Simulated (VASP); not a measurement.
# ScTeBr (P4/mmm) in VASP: single point with PBE

Aim: the single point of ScTeBr with PBE.

All numbers are computed with VASP 6.6.1; they aren't measurements. Logs are shortened: lines on timing, memory, paths and dates and some standing lists are left out, and cuts for length are marked.

## Step 1: The cell of the first run

It takes space group P4/mmm (No. 123, tetragonal). The conventional cell has a = 4.123 Å, b = 4.123 Å, c = 5.329 Å, α = 90.00°, β = 90.00°, γ = 90.00°. Within 3.5 Å of Sc (site symmetry 4/mmm) lie 2 Br at 2.66 Å and 4 Te at 2.92 Å. Te (site symmetry 4/mmm) has 4 Sc at 2.92 Å and 8 Br at 3.95 Å and 4 Te at 4.12 Å within 4.2 Å. Br (site symmetry 4/mmm) has 2 Sc at 2.66 Å within 3.5 Å.

## Step 2: Single point, PBE

Input file POSCAR:

```
ScTeBr
1.0
    4.1226789477      0.0000000000      0.0000000000
    0.0000000000      4.1226789477      0.0000000000
    0.0000000000      0.0000000000      5.3288264064
Sc Te Br
1 1 1
Direct
    0.5000000000      0.5000000000      0.5000000000
    0.0000000000      0.0000000000      0.5000000000
    0.5000000000      0.5000000000      0.0000000000
```

Input file INCAR.step1:

```
PREC = Accurate
ENCUT = 520
EDIFF = 1E-6
ISMEAR = 0
SIGMA = 0.1
LREAL = False
LASPH = True
NELM = 100
ALGO = Normal
ISIF = 2
LWAVE = False
LCHARG = True
LMAXMIX = 4
GGA = PE
NBANDS = 19
```

Input file KPOINTS.step1:

```
Automatic mesh
0
Gamma
  12 12 10
```

Input file INCAR.step2:

```
PREC = Accurate
ENCUT = 520
EDIFF = 1E-6
ISMEAR = -5
SIGMA = 0.1
LREAL = False
LASPH = True
NELM = 100
ALGO = Normal
ISIF = 2
LWAVE = False
LCHARG = False
LMAXMIX = 4
GGA = PE
LORBIT = 11
NEDOS = 1001
ICHARG = 11
```

Input file KPOINTS.step2:

```
Automatic mesh
0
Gamma
  18 18 15
```

Potentials or basis: VASP PAW PBE potentials, release 64 (Sc_sv, Te, Br).

Run with:

```
$ cat potpaw_PBE.64/Sc_sv/POTCAR potpaw_PBE.64/Te/POTCAR potpaw_PBE.64/Br/POTCAR > POTCAR
$ cp INCAR.step1 INCAR
$ cp KPOINTS.step1 KPOINTS
$ mpirun -np 1 vasp_std > vasp.out
$ cp INCAR.step2 INCAR
$ cp KPOINTS.step2 KPOINTS
$ mpirun -np 1 vasp_std > vasp.out
```

OUTCAR:

```text
PREC = Accurate
   ENCUT = 520
   EDIFF = 1E-6
   ISMEAR = -5
   LREAL = False
   LASPH = True
   NELM = 100
   ISIF = 2
   GGA = PE
   LORBIT = 11
   ICHARG = 11

 ion  position               nearest neighbor table
   1  0.500  0.500  0.500-   3 2.66   3 2.66   2 2.92   2 2.92   2 2.92   2 2.92
   2  0.000  0.000  0.500-   1 2.92   1 2.92   1 2.92   1 2.92
   3  0.500  0.500  0.000-   1 2.66   1 2.66

  LATTYP: Found a simple tetragonal cell.
 ALAT       =     4.1226789477
 C/A-ratio  =     1.2925640036

  Lattice vectors:

 A1 = (   4.1226789477,   0.0000000000,   0.0000000000)
 A2 = (   0.0000000000,   4.1226789477,   0.0000000000)
 A3 = (   0.0000000000,   0.0000000000,   5.3288264064)

Analysis of symmetry for initial positions (statically):
=====================================================================
 Subroutine PRICEL returns:
 Original cell was already a primitive cell.

 Routine SETGRP: Setting up the symmetry group for a
 simple tetragonal supercell.

 Subroutine GETGRP returns: Found 16 space group operations
 (whereof 16 operations were pure point group operations)
 out of a pool of 16 trial point group operations.

The static configuration has the point symmetry D_4h.

Analysis of symmetry for dynamics (positions and initial velocities):
=====================================================================
 Subroutine PRICEL returns:
 Original cell was already a primitive cell.

 Routine SETGRP: Setting up the symmetry group for a
 simple tetragonal supercell.

 Subroutine GETGRP returns: Found 16 space group operations
 (whereof 16 operations were pure point group operations)
 out of a pool of 16 trial point group operations.

The dynamic configuration has the point symmetry D_4h.

 Subroutine INISYM returns: Found 16 space group operations
 (whereof 16 operations are pure point group operations),
 and found     1 'primitive' translations

----------------------------------------------------------------------------------------

                                     Primitive cell

  volume of cell :      90.5713

  direct lattice vectors                    reciprocal lattice vectors
     4.122678948  0.000000000  0.000000000     0.242560726  0.000000000  0.000000000
     0.000000000  4.122678948  0.000000000     0.000000000  0.242560726  0.000000000
     0.000000000  0.000000000  5.328826406     0.000000000  0.000000000  0.187658581

  length of vectors
     4.122678948  4.122678948  5.328826406     0.242560726  0.242560726  0.187658581

  position of ions in fractional coordinates (direct lattice)
     0.500000000  0.500000000  0.500000000
     0.000000000  0.000000000  0.500000000
     0.500000000  0.500000000  0.000000000

  ion indices of the primitive-cell ions
   primitive index   ion index
                 1           1
                 2           2
                 3           3

----------------------------------------------------------------------------------------

 KPOINTS: Automatic mesh

Automatic generation of k-mesh.
 Grid dimensions read from file:
 generate k-points for:   18   18   15

 Generating k-lattice:

  Cartesian coordinates                     Fractional coordinates (reciprocal lattice)
     0.013475596  0.000000000  0.000000000     0.055555556  0.000000000  0.000000000
     0.000000000  0.013475596  0.000000000     0.000000000  0.055555556  0.000000000
     0.000000000  0.000000000  0.012510572     0.000000000  0.000000000  0.066666667

  Length of vectors
     0.013475596  0.013475596  0.012510572

  Shift w.r.t. Gamma in fractional coordinates (k-lattice)
     0.000000000  0.000000000  0.000000000

 TETIRR: Found   7299 inequivalent tetrahedra from    29160

 Subroutine IBZKPT returns following result:
 ===========================================

 Found    440 irreducible k-points:

 Following reciprocal coordinates:
            Coordinates               Weight
  0.000000  0.000000  0.000000      1.000000
  0.055556  0.000000  0.000000      4.000000
  0.111111  0.000000  0.000000      4.000000
  0.166667  0.000000  0.000000      4.000000
  0.222222  0.000000  0.000000      4.000000
  0.277778  0.000000  0.000000      4.000000
[... 16 lines left out ...]
  0.277778  0.111111  0.000000      8.000000
  0.333333  0.111111  0.000000      8.000000
 [... further k-points ...]
   k-points           NKPTS =    440   k-points in BZ     NKDIM =    440   number of bands    NBANDS=     16
   number of dos      NEDOS =   1001   number of ions     NIONS =      3
   total plane-waves  NPLWV =  40960
   dimension x,y,z NGX =    32 NGY =   32 NGZ =   40
   dimension x,y,z NGXF=    64 NGYF=   64 NGZF=   80
   ions per type =               1   1   1
   NGX,Y,Z   is equivalent  to a cutoff of  12.90, 12.90, 12.48 a.u.
   NGXF,Y,Z  is equivalent  to a cutoff of  25.81, 25.81, 24.96 a.u.
 SYSTEM =  unknown system
   PREC   = accura    normal or accurate (medium, high low for compatibility)
   ISTART =      0    job   : 0-new  1-cont  2-samecut
   ICHARG =     11    charge: 1-file 2-atom 10-const
   ISPIN  =      1    spin polarized calculation?
   LNONCOLLINEAR =      F non collinear calculations
   LSORBIT =      F    spin-orbit coupling
   LASPH  =      T    aspherical Exc in radial PAW
   ENCUT  =  520.0 eV  38.22 Ry    6.18 a.u.   7.67  7.67  9.91*2*pi/ulx,y,z
   NELM   =    100;   NELMIN=  2; NELMDL=  0     # of ELM steps
   EDIFF  = 0.1E-05   stopping-criterion for ELM
   LREAL  =      F    real-space projection
   EDIFFG = 0.1E-04   stopping-criterion for IOM
   NSW    =      0    number of steps for IOM
   IBRION =     -1    ionic relax: 0-MD 1-quasi-New 2-CG
   NFREE  =      0    steps in history (QN), initial steepest desc. (CG)
   ISIF   =      2    stress and relaxation
   ISYM   =      2    0-nonsym 1-usesym 2-fastsym
   POTIM  = 0.5000    time-step for ionic-motion
   TEBEG  =    0.0;   TEEND  =   0.0 temperature during run
   PSTRESS=    0.0 pullay stress
   NELECT =      24.0000    total number of electrons
   NUPDOWN=      -1.0000    fix difference up-down
   EMIN   =  10.00;   EMAX   =-10.00  energy-range for DOS
   EFERMI =   0.00;   METHOD = LEGACY
   ISMEAR =    -5;   SIGMA  =   0.10  broadening in eV -4-tet -1-fermi 0-gaus
   EFERMI_NEDOS =   21; number of points for ismear=-14 and -15
   IALGO  =     38    algorithm
   IMIX   =      4    mixing-type and parameters
     AMIX     =   0.40;   BMIX     =  1.00
     AMIX_MAG =   1.60;   BMIX_MAG =  1.00
  volume/ion in A,a.u.               =      30.19       203.74
  Fermi-wavevector in a.u.,A,eV,Ry     =   1.051514  1.987073 15.043712  1.105682
  Thomas-Fermi vector in A             =   2.186560
   LORBIT       =     11    0 simple, 1 ext, 2 COOP (PROOUT), +10 PAW based schemes
   GGA     = PE    functional components
   LHFCALC =     F    Hartree Fock is set to
   AEXX    =    0.0000 exact exchange contribution
   IVDW    =     0    specifies the selected vdW correction
   LEPSILON=     F    determine dielectric tensor
   LRPA    =     F    only Hartree local field effects (RPA)
 non-spin polarized calculation
 Fermi weights with tetrahedron method with Bloechl corrections
  energy-cutoff  :      520.00
  volume of cell :       90.57
 maximum number of plane-waves:      2483
 NGX is ok and might be reduce to    32

 number of electron      24.0000000 magnetization

 Free energy of the ion-electron system (eV)
  ---------------------------------------------------
  ext. energy  EPLUGINS =         0.00000000
  ---------------------------------------------------
  free energy    TOTEN  =       -14.88181732 eV

  energy without entropy =      -14.88181732  energy(sigma->0) =      -14.88181732

 E-fermi :   3.1478     XC(G=0):  -8.8294

 val. band max:        3.1529312413   @ k =   0.5000   0.0000   0.4667
 cond. band min:       3.1131456194   @ k =   0.0000   0.0000   0.0000
 fundamental gap:     -0.0397856219
 Fermi energy:         3.1478248619

 k-point     1 :       0.0000    0.0000    0.0000
  band No.  band energies     occupation
      1     -47.1758      2.00000
      2     -25.7999      2.00000
      3     -25.7670      2.00000
      4     -25.7670      2.00000
      5     -11.6480      2.00000
      6      -7.6188      2.00000
[... 8 lines left out ...]
     15       4.4754      0.00000
     16       4.4754      0.00000

 k-point     2 :       0.0556    0.0000    0.0000
  band No.  band energies     occupation
      1     -47.1758      2.00000
      2     -25.7999      2.00000
      3     -25.7676      2.00000
      4     -25.7668      2.00000
      5     -11.6446      2.00000
      6      -7.6054      2.00000
[... 8 lines left out ...]
     15       4.4782      0.00000
     16       4.5218      0.00000

 k-point     3 :       0.1111    0.0000    0.0000
  band No.  band energies     occupation
      1     -47.1757      2.00000
      2     -25.7997      2.00000
      3     -25.7696      2.00000
      4     -25.7664      2.00000
      5     -11.6349      2.00000
      6      -7.5662      2.00000
[... 8 lines left out ...]
     15       4.6445      0.00000
     16       4.7161      0.00000

 k-point     4 :       0.1667    0.0000    0.0000
  band No.  band energies     occupation
      1     -47.1756      2.00000
      2     -25.7995      2.00000
      3     -25.7725      2.00000
      4     -25.7657      2.00000
      5     -11.6200      2.00000
      6      -7.5044      2.00000
[... 8 lines left out ...]
     15       4.8110      0.00000
     16       5.1060      0.00000

 k-point     5 :       0.2222    0.0000    0.0000
  band No.  band energies     occupation
      1     -47.1754      2.00000
      2     -25.7992      2.00000
      3     -25.7762      2.00000
      4     -25.7648      2.00000
      5     -11.6016      2.00000
      6      -7.4253      2.00000
[... 8 lines left out ...]
     15       4.9962      0.00000
     16       5.1481      0.00000

 k-point     6 :       0.2778    0.0000    0.0000
  band No.  band energies     occupation
      1     -47.1753      2.00000
      2     -25.7989      2.00000
      3     -25.7800      2.00000
      4     -25.7639      2.00000
      5     -11.5819      2.00000
      6      -7.3369      2.00000
[... 8 lines left out ...]
     15       5.1817      0.00000
     16       5.1842      0.00000
[... 267 lines left out ...]
 k-point    21 :       0.1667    0.1111    0.0000
  band No.  band energies     occupation
      1     -47.1755      2.00000
      2     -25.7993      2.00000
      3     -25.7720      2.00000
      4     -25.7683      2.00000
      5     -11.6077      2.00000
      6      -7.4591      2.00000
[... 8 lines left out ...]
     15       4.8267      0.00000
     16       4.9678      0.00000

 k-point    22 :       0.2222    0.1111    0.0000
  band No.  band energies     occupation
      1     -47.1753      2.00000
      2     -25.7991      2.00000
      3     -25.7756      2.00000
      4     -25.7674      2.00000
      5     -11.5898      2.00000
      6      -7.3854      2.00000
[... 8 lines left out ...]
     15       5.0600      0.00000
     16       5.0982      0.00000

 k-point    23 :       0.2778    0.1111    0.0000
  band No.  band energies     occupation
      1     -47.1752      2.00000
      2     -25.7988      2.00000
      3     -25.7794      2.00000
      4     -25.7665      2.00000
      5     -11.5706      2.00000
      6      -7.3033      2.00000
[... 8 lines left out ...]
     15       5.1630      0.00000
     16       5.2184      0.00000

 k-point    24 :       0.3333    0.1111    0.0000
  band No.  band energies     occupation
      1     -47.1750      2.00000
      2     -25.7985      2.00000
      3     -25.7831      2.00000
      4     -25.7657      2.00000
      5     -11.5525      2.00000
      6      -7.2222      2.00000
[... 8 lines left out ...]
     15       5.2135      0.00000
     16       5.3218      0.00000

 [... further k-points ...]

------------------------ aborting loop because EDIFF is reached ----------------------------------------

  FORCE on cell =-STRESS in cart. coord.  units (eV):
  Direction    XX          YY          ZZ          XY          YZ          ZX
  --------------------------------------------------------------------------------------
  -------------------------------------------------------------------------------------
  Total        0.0669146      0.0669146     -0.0199292      0.0000000      0.0000000      0.0000000
  in kB        1.1836980      1.1836980     -0.3525410      0.0000000      0.0000000      0.0000000
  external PRESSURE =       0.6716183 kB  Pullay stress =       0.0000000 kB

 VOLUME and BASIS-vectors are now :
 -----------------------------------------------------------------------------
  energy-cutoff  :      520.00
  volume of cell :       90.57
      direct lattice vectors                 reciprocal lattice vectors
     4.122678948  0.000000000  0.000000000     0.242560726  0.000000000  0.000000000
     0.000000000  4.122678948  0.000000000     0.000000000  0.242560726  0.000000000
     0.000000000  0.000000000  5.328826406     0.000000000  0.000000000  0.187658581

 POSITION                                       TOTAL-FORCE (eV/Angst)
 -----------------------------------------------------------------------------------
      2.06134      2.06134      2.66441         0.000000      0.000000      0.000000
      0.00000      0.00000      2.66441         0.000000      0.000000      0.000000
      2.06134      2.06134      0.00000         0.000000      0.000000      0.000000
 -----------------------------------------------------------------------------------
    total drift:                                0.000000     -0.000000     -0.000000

  FREE ENERGIE OF THE ION-ELECTRON SYSTEM (eV)
  ---------------------------------------------------
  free  energy   TOTEN  =       -14.8818173200 eV

  energy  without entropy=      -14.8818173200  energy(sigma->0) =      -14.88181732

 total charge

# of ion       s       p       d       tot
------------------------------------------
    1        2.167   6.119   0.972   9.258
    2        1.346   2.120   0.012   3.478
    3        1.606   3.281   0.011   4.898
--------------------------------------------------
tot          5.119  11.520   0.995  17.634
```

It took 3.9 min on 1 thread of AMD EPYC 9R45 (Zen 5), shared host; peak memory 0.8 GiB.

What came out:

```
Valence electrons inside the program's atomic spheres : Sc 9.26; Te 3.48; Br 4.90
```

Caveat: spin-orbit coupling is left out, which moves the levels of the heavy elements.
